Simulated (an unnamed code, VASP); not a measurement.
# Two plane-wave programs on ZnSe

```
Zn Se
1.0
     0.00000    2.87000    2.87000
     2.87000    0.00000    2.87000
     2.87000    2.87000    0.00000
Zn Se
1 1
Direct
  0.00604 0.00604 0.00604
  0.25000 0.25000 0.25000
```

Alike in both runs: task single point; functional HSE06; k mesh 4 × 4 × 4; occupations fermi-dirac, width 0.05 eV; no spin polarisation.

|  | VASP | unnamed code |
| --- | --- | --- |
| version | VASP 6.6.1 | unnamed-code development build |
| potentials or method | VASP PAW PBE potentials, release 64 (Zn, Se), cutoff 520 eV | plane waves, PAW datasets (generated soft set 1) |
| valence electrons in the cell | 18 | 28 |

|  | VASP | unnamed code | unnamed code less VASP |
| --- | --- | --- | --- |
| gap on the k mesh at the Fermi level (eV) | 2.21 | 2.22 | +0.010 |
| rms of the force components (eV/Å) | 0.199 | 0.198 | -0.0010 |

Atom by atom the forces differ by 0.001 eV/Å (rms over components). With one functional, cell and mesh, what is left measures potentials, basis and numerics. VASP's potentials hold 18 valence electrons a cell and the unnamed code's 28, so a difference there can come from the potentials and not from the codes. The unnamed code's warnings: stress exchange threshold loose, stress scf threshold loose.

The k mesh is coarse, so the values compare programs but aren't converged.

The command was `mpirun -np 1 vasp_std > vasp.out`.
